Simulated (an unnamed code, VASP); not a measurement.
One calculation of Zr2C3, two programs

INCAR

```
SYSTEM = Zr2C3
PREC = Accurate
ENCUT = 600
EDIFF = 1E-7
ISMEAR = 0
SIGMA = 0.1
LREAL = .FALSE.
LASPH = .TRUE.
NELM = 60
ALGO = Normal
ISIF = 3
LWAVE = .FALSE.
LCHARG = .FALSE.
GGA = PE
IBRION = 2
NSW = 90
EDIFFG = -0.04
```

File KPOINTS:

```
regular mesh
0
G
  6 6 6
  0 0 0
```

Contents of POSCAR:

```
Zr2C3
1.0
    2.6122489041      1.5081826079      4.7546852885
   -2.6122489041      1.5081826079      4.7546852885
    0.0000000000     -3.0163652160      4.7546852885
Zr C
4 6
Direct
    0.8521800000      0.8521800000      0.8521800000
    0.6478200000      0.6478200000      0.6478200000
    0.1478200000      0.1478200000      0.1478200000
    0.3521800000      0.3521800000      0.3521800000
    0.0562500000      0.4437500000      0.7500000000
    0.7500000000      0.0562500000      0.4437500000
    0.4437500000      0.7500000000      0.0562500000
    0.9437500000      0.5562500000      0.2500000000
    0.2500000000      0.9437500000      0.5562500000
    0.5562500000      0.2500000000      0.9437500000
```

Input for the unnamed code:

```yaml
crystal:
  lattice:
    - [2.6122489041, 1.5081826079, 4.7546852885]
    - [-2.6122489041, 1.5081826079, 4.7546852885]
    - [0.0, -3.016365216, 4.7546852885]
  atoms:
    - { symbol: Zr, position: [0.85218, 0.85218, 0.85218] }
    - { symbol: Zr, position: [0.64782, 0.64782, 0.64782] }
    - { symbol: Zr, position: [0.14782, 0.14782, 0.14782] }
    - { symbol: Zr, position: [0.35218, 0.35218, 0.35218] }
    - { symbol: C, position: [0.05625, 0.44375, 0.75] }
    - { symbol: C, position: [0.75, 0.05625, 0.44375] }
    - { symbol: C, position: [0.44375, 0.75, 0.05625] }
    - { symbol: C, position: [0.94375, 0.55625, 0.25] }
    - { symbol: C, position: [0.25, 0.94375, 0.55625] }
    - { symbol: C, position: [0.55625, 0.25, 0.94375] }
basis:
  ecutwfc: 420
kpoints:
  mp_grid: { grid: [6, 6, 6] }
hamiltonian:
  xc: pbe
scf:
  occupations: { method: gaussian, width: 0.1 }
  lower_state_search: "off"
output:
  forces: true
  stress: true
  eigenvalues: true
relax:
  adjacent_minimum: "off"
  f_tol: 0.04
  max_steps: 70
  cell: { stress_tol: 0.4 }
```

Alike in both runs: task relaxation of cell and atoms; functional PBE; k mesh 6 × 6 × 6; occupations gaussian, width 0.1 eV; no spin polarisation.

|  | VASP | unnamed code |
| --- | --- | --- |
| version | VASP 6.6.1 | unnamed code |
| potentials or method | VASP PAW PBE potentials, release 64 (Zr_sv, C), cutoff 600 eV | scalar-relativistic, plane waves, PAW |
| valence electrons in the cell | 72 | 72 |

```csv
,VASP,unnamed code,unnamed code less VASP
"gap on the k mesh at the Fermi level, each at its own relaxed structure (eV)",none,none,-
relaxed volume (Å³/atom),14.29,14.29,+0.005
relaxed cell length with the largest relative difference (Å),5.959,5.963,+0.0042
```

A gap of «none» marks a metal or a gap that the smearing closes.

Noted on VASP's run: the volume moved by over 15 %.

Run times:

- unnamed code: 130 s of wall time on 1 thread of an Arm Neoverse V1, started by `dft run input.yaml --threads 1 --pin off --max-ram 2560MiB --backend cpu --events-out ev --progress --plain --runs-dir out`.

Each run was timed once on a shared host, so it is rough. The unnamed code's time covers its whole relaxation, of 9 steps. The unnamed code was a development build. These times show the scale of the cost.
